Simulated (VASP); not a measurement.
# Sc4Mo (Pm-3m) in VASP: single point with PBE

Aim: the single point of Sc4Mo with PBE.

Program: VASP 6.6.1. These are calculated values, not measurements. Logs are shortened: lines on timing, memory, paths and dates and some standing lists are left out, and cuts for length are marked.

## 1. The cell of the first run

Symmetry: Pm-3m, No. 221, cubic system. Conventional cell: a = 4.968 Å, b = 4.968 Å, c = 4.968 Å, α = 90.00°, β = 90.00°, γ = 90.00°. Within 3.3 Å of Sc (site symmetry m-3m) lie 6 Sc at 2.48 Å. Sc (site symmetry 4/mmm) has 2 Sc at 2.48 Å within 3.3 Å. Within 4.6 Å of Mo (site symmetry m-3m) lie 20 Sc at 3.51 to 4.30 Å.

The cell was generated, and may not be a known phase.

## 2. Single point, PBE, collinear spin

Input file INCAR:

```
PREC     = Accurate       # precision mode
ENCUT    = 520            # plane-wave cutoff, eV
EDIFF    = 1E-7           # SCF threshold, eV
ISMEAR   = 0              # smearing method
SIGMA    = 0.1            # smearing width, eV
LREAL    = F              # projectors in reciprocal space
LASPH    = T              # aspherical terms in the spheres
NELM     = 150            # most SCF steps
ALGO     = Normal         # electronic algorithm
ISIF     = 2              # what is computed and relaxed
LWAVE    = F              # write WAVECAR
LCHARG   = F              # write CHGCAR
ISPIN    = 2              # spin polarisation
MAGMOM   = 0.37 0.17 0.17 0.17 3.33 # initial moments
LORBIT   = 11             # projections on sites
LMAXMIX  = 4              # l up to which the mixer works
GGA      = PE             # functional
NBANDS   = 41             # bands
```

Input file KPOINTS:

```
regular mesh
0
Gamma
  8 8 8
```

Input file POSCAR:

```
Sc4Mo
1.0
    4.9678883174      0.0000000000      0.0000000000
    0.0000000000      4.9678883174      0.0000000000
    0.0000000000      0.0000000000      4.9678883174
Sc Mo
4 1
Direct
    0.5000000000      0.5000000000      0.5000000000
    0.0000000000      0.5000000000      0.5000000000
    0.5000000000      0.0000000000      0.5000000000
    0.5000000000      0.5000000000      0.0000000000
    0.0000000000      0.0000000000      0.0000000000
```

Potentials or basis: VASP PAW PBE potentials, release 64 (Sc_sv, Mo_sv).

On the command line:

```bash
$ cat potpaw_PBE.64/Sc_sv/POTCAR potpaw_PBE.64/Mo_sv/POTCAR > POTCAR
$ mpirun -np 1 vasp_std > vasp.out
```

OUTCAR:

```text
PREC = Accurate
   ENCUT = 520
   EDIFF = 1E-7
   ISMEAR = 0
   LREAL = F
   LASPH = T
   NELM = 150
   ISIF = 2
   ISPIN = 2
   LORBIT = 11
   GGA = PE

 ion  position               nearest neighbor table
   1  0.500  0.500  0.500-   2 2.48   3 2.48   4 2.48   4 2.48   3 2.48   2 2.48
   2  0.000  0.500  0.500-   1 2.48   1 2.48
   3  0.500  0.000  0.500-   1 2.48   1 2.48
   4  0.500  0.500  0.000-   1 2.48   1 2.48
   5  0.000  0.000  0.000-

  LATTYP: Found a simple cubic cell.
 ALAT       =     4.9678883174

  Lattice vectors:

 A1 = (   4.9678883174,   0.0000000000,   0.0000000000)
 A2 = (   0.0000000000,   4.9678883174,   0.0000000000)
 A3 = (   0.0000000000,   0.0000000000,   4.9678883174)

Analysis of symmetry for initial positions (statically):
=====================================================================
 Subroutine PRICEL returns:
 Original cell was already a primitive cell.

 Routine SETGRP: Setting up the symmetry group for a
 simple cubic supercell.

 Subroutine GETGRP returns: Found 48 space group operations
 (whereof 48 operations were pure point group operations)
 out of a pool of 48 trial point group operations.

The static configuration has the point symmetry O_h .

Analysis of symmetry for dynamics (positions and initial velocities):
=====================================================================
 Subroutine PRICEL returns:
 Original cell was already a primitive cell.

 Routine SETGRP: Setting up the symmetry group for a
 simple cubic supercell.

 Subroutine GETGRP returns: Found 48 space group operations
 (whereof 48 operations were pure point group operations)
 out of a pool of 48 trial point group operations.

The dynamic configuration has the point symmetry O_h .

Analysis of structural, dynamic, and magnetic symmetry:
=====================================================================
 Subroutine PRICEL returns:
 Original cell was already a primitive cell.

 Routine SETGRP: Setting up the symmetry group for a
 simple cubic supercell.

 Subroutine GETGRP returns: Found 48 space group operations
 (whereof 48 operations were pure point group operations)
 out of a pool of 48 trial point group operations.

The overall configuration has the point symmetry O_h .

 Subroutine INISYM returns: Found 48 space group operations
 (whereof 48 operations are pure point group operations),
 and found     1 'primitive' translations

----------------------------------------------------------------------------------------

[... 129 lines left out ...]
 spin polarized calculation
 Gauss-broadening in eV      SIGMA  =   0.10
  energy-cutoff  :      520.00
  volume of cell :      122.61
 maximum number of plane-waves:      3362
 NGX is ok and might be reduce to    40

 number of electron      58.0000000 magnetization       4.4210686

 Free energy of the ion-electron system (eV)
  ---------------------------------------------------
  ext. energy  EPLUGINS =         0.00000000
  ---------------------------------------------------
  free energy    TOTEN  =       -29.24160913 eV

  energy without entropy =      -29.21208698  energy(sigma->0) =      -29.22684805

 E-fermi :   4.0917     XC(G=0):  -9.9424

 val. band max:        4.0905588408   @ k =   0.3750   0.2500   0.2500
 cond. band min:       4.1136307245   @ k =   0.5000   0.2500   0.1250
 fundamental gap:      0.0230718838
 Fermi energy:         4.0917441568

 spin component 1

 k-point     1 :       0.0000    0.0000    0.0000
  band No.  band energies     occupation
      1     -57.5548      1.00000
      2     -45.4905      1.00000
      3     -45.3863      1.00000
      4     -45.3863      1.00000
      5     -44.0599      1.00000
      6     -31.6871      1.00000
[... 1045 lines left out ...]
     40       6.5793      0.00000
     41       6.6762      0.00000

 [... further k-points ...]

 spin component 2

 k-point     1 :       0.0000    0.0000    0.0000
  band No.  band energies     occupation
      1     -55.7718      1.00000
      2     -45.3246      1.00000
      3     -45.2323      1.00000
      4     -45.2323      1.00000
      5     -43.7593      1.00000
      6     -29.7103      1.00000
[... 1045 lines left out ...]
     40       6.8204      0.00000
     41       6.9620      0.00000

 [... further k-points ...]

------------------------ aborting loop because EDIFF is reached ----------------------------------------

  FORCE on cell =-STRESS in cart. coord.  units (eV):
  Direction    XX          YY          ZZ          XY          YZ          ZX
  --------------------------------------------------------------------------------------
  -------------------------------------------------------------------------------------
  Total        0.1130427      0.1130427      0.1130427      0.0000000      0.0000000      0.0000000
  in kB        1.4771948      1.4771948      1.4771948      0.0000000      0.0000000      0.0000000
  external PRESSURE =       1.4771948 kB  Pullay stress =       0.0000000 kB

 VOLUME and BASIS-vectors are now :
 -----------------------------------------------------------------------------
  energy-cutoff  :      520.00
  volume of cell :      122.61
      direct lattice vectors                 reciprocal lattice vectors
     4.967888317  0.000000000  0.000000000     0.201292770  0.000000000  0.000000000
     0.000000000  4.967888317  0.000000000     0.000000000  0.201292770  0.000000000
     0.000000000  0.000000000  4.967888317     0.000000000  0.000000000  0.201292770

 POSITION                                       TOTAL-FORCE (eV/Angst)
 -----------------------------------------------------------------------------------
      2.48394      2.48394      2.48394         0.000000      0.000000      0.000000
      0.00000      2.48394      2.48394         0.000000      0.000000      0.000000
      2.48394      0.00000      2.48394         0.000000      0.000000      0.000000
      2.48394      2.48394      0.00000         0.000000      0.000000      0.000000
      0.00000      0.00000      0.00000         0.000000      0.000000      0.000000
 -----------------------------------------------------------------------------------
    total drift:                               -0.000000      0.000000     -0.000000

  FREE ENERGIE OF THE ION-ELECTRON SYSTEM (eV)
  ---------------------------------------------------
  free  energy   TOTEN  =       -29.2416091255 eV

  energy  without entropy=      -29.2120869826  energy(sigma->0) =      -29.22684805

 total charge

# of ion       s       p       d       tot
------------------------------------------
    1        2.336   6.077   1.872  10.284
    2        2.266   6.081   1.149   9.496
    3        2.266   6.081   1.149   9.496
    4        2.266   6.081   1.149   9.496
    5        2.261   6.028   3.690  11.979
--------------------------------------------------
tot         11.394  30.348   9.010  50.752

 magnetization (x)

# of ion       s       p       d       tot
------------------------------------------
    1        0.033   0.013   0.420   0.466
    2        0.001   0.001   0.197   0.199
    3        0.001   0.001   0.197   0.199
    4        0.001   0.001   0.197   0.199
    5        0.054   0.029   2.684   2.766
--------------------------------------------------
tot          0.090   0.046   3.695   3.831
```

OSZICAR:

```text
N       E                     dE             d eps       ncg     rms          rms(c)
DAV:   1     0.114019833571E+04    0.11402E+04   -0.25664E+04  5780   0.149E+03
DAV:   2     0.510027683784E+02   -0.10892E+04   -0.10694E+04  7172   0.637E+02
DAV:   3    -0.287400806152E+02   -0.79743E+02   -0.76048E+02  9181   0.235E+02
[... 17 lines left out ...]
DAV:  21    -0.292416058647E+02    0.27212E-05   -0.23811E-05  8297   0.219E-02    0.142E-02
DAV:  22    -0.292416071730E+02   -0.13083E-05   -0.87244E-05  8262   0.395E-02    0.713E-03
DAV:  23    -0.292416086186E+02   -0.14455E-05   -0.29281E-05  8168   0.228E-02    0.389E-03
DAV:  24    -0.292416091213E+02   -0.50275E-06   -0.22451E-06  7877   0.957E-03    0.983E-04
DAV:  25    -0.292416091255E+02   -0.41518E-08   -0.56133E-07  6784   0.353E-03
   1 F= -.29241609E+02 E0= -.29226848E+02  d E =-.295221E-01  mag=     4.4201
```

stdout:

```text
POSCAR found type information on POSCAR ScMo
 POSCAR found :  2 types and       5 ions
 scaLAPACK will be used
 LDA part: xc-table for (Slater+PW92), standard interpolation
 POSCAR, INCAR and KPOINTS ok, starting setup
 FFT: planning ... GRIDC
 FFT: planning ... GRID_SOFT
 FFT: planning ... GRID
 WAVECAR not read
 entering main loop
```

It took 18 min on 1 thread of Intel Xeon 8481C, shared host; peak memory 0.45 GiB.

What came out:

| Property | Result |
| --- | --- |
| Free energy | -29.2416 eV |
| Pressure | 0.1 GPa |
| Net moment | 4.42 μB per cell |
| Site moments | Sc +0.47, +0.20 (each value once); Mo +2.77 μB |
| Valence electrons inside the program's atomic spheres | Sc 10.28, 9.50 (each value once); Mo 11.98 |

Levels at points of the mesh, in eV from the Fermi level:
Spin up:
```
           k point  band 29  band 30  band 31  band 32  band 33  band 34  band 35  band 36
(0.00, 0.00, 0.00)    -0.79    -0.55    -0.55    -0.55     1.26     1.26     1.26     1.68
(0.50, 0.00, 0.00)    -1.08    -0.78    -0.75    -0.35     0.91     1.25     1.25     1.67
(0.50, 0.50, 0.00)    -0.72     0.15     0.15     0.27     0.40     0.83     0.83     1.41
(0.50, 0.50, 0.50)    -0.70     0.40     0.40     0.40     0.53     1.36     1.36     1.36
```
Spin down:
```
           k point  band 24  band 25  band 26  band 27  band 28  band 29  band 30  band 31
(0.00, 0.00, 0.00)    -1.65    -1.22    -1.22    -0.36    -0.02    -0.02     0.78     0.78
(0.50, 0.00, 0.00)    -0.92    -0.92    -0.49    -0.12    -0.04    -0.04     0.12     0.26
(0.50, 0.50, 0.00)    -1.56    -0.94    -0.94     0.18     0.33     0.54     0.76     0.90
(0.50, 0.50, 0.50)    -1.21    -0.49    -0.49    -0.49     0.71     1.07     1.07     1.35
```
